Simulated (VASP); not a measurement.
Write the native input for VASP 6.6.1 that does the following.

```yaml
Task: single point
Functional: PBE
Potentials_or_basis: VASP PAW PBE potentials, release 64 (Hf_pv, Cl, F)
Cutoff: 600 eV
k_mesh: 4 × 4 × 2
Occupations: gaussian, width 0.1 eV
Spin: no spin polarisation
Dipole_correction: no
Further_INCAR_settings: ALGO = Normal; EDIFF = 1e-06; NBANDS = 49
```

The structure of HfCl2F2 lies in POSCAR:

```
HfCl2F2
1.0
    0.0000000000      0.0000000000      3.7350546824
    3.8133836296     -4.2947071693      0.0000000000
    7.6267672592      8.5894143386      0.0000000000
Hf Cl F
2 4 4
Direct
    0.0000000000      1.0000000000      0.5000000000
    0.0000000000      0.0000000000      0.0000000000
    0.5000000000      0.2259135241      0.1129567621
    0.5000000000      0.2259135241      0.6129567621
    0.5000000000      0.7740864759      0.3870432379
    0.5000000000      0.7740864759      0.8870432379
    0.0000000000      0.7746238364      0.1126880818
    0.0000000000      0.7746238364      0.6126880818
    0.0000000000      0.2253761636      0.3873119182
    0.0000000000      0.2253761636      0.8873119182
```

These files were run (other wordings do the same):

INCAR

```
SYSTEM = HfCl2F2
ALGO     = Normal         ! electronic algorithm
EDIFF    = 1E-6           ! SCF threshold, eV
ENCUT    = 600            ! plane-wave cutoff, eV
GGA      = PE             ! functional
GGA_COMPAT= .FALSE.      
ISIF     = 2              ! what is computed and relaxed
ISMEAR   = 0              ! smearing method
LASPH    = .TRUE.         ! aspherical terms in the spheres
LCHARG   = .TRUE.         ! write CHGCAR
LELF     = .TRUE.         ! ELF
LREAL    = .FALSE.        ! projectors in reciprocal space
LVHAR    = .TRUE.       
LWAVE    = .FALSE.        ! write WAVECAR
NBANDS   = 49             ! bands
NELM     = 120            ! most SCF steps
PREC     = Accurate       ! precision mode
SIGMA    = 0.1            ! smearing width, eV
```

KPOINTS

```
k-points
0
G
  4 4 2
  0 0 0
```

Potentials or basis: VASP PAW PBE potentials, release 64 (Hf_pv, Cl, F).

Launch:

```console
$ cat potpaw_PBE.64/Hf_pv/POTCAR potpaw_PBE.64/Cl/POTCAR potpaw_PBE.64/F/POTCAR > POTCAR
$ mpirun -np 1 vasp_std > vasp.out
```

Results of the run:

| Item | Value |
| --- | --- |
| Pressure | -0.8 GPa |
| Largest force | 0.190 eV/Å |
| Band gap on the k mesh | 3.47 eV |

Caveat: the k points lie up to 0.42 Å⁻¹ apart; spin-orbit coupling is left out, which moves the levels of the heavy elements; this functional lacks dispersion, which binds layers or chains, so the pressure and a relaxed spacing across them are unreliable.

Run time: 7.4 min on 1 thread of Oxide Virtual Turin-like Processor, with other jobs on the host, peak memory 0.44 GiB.
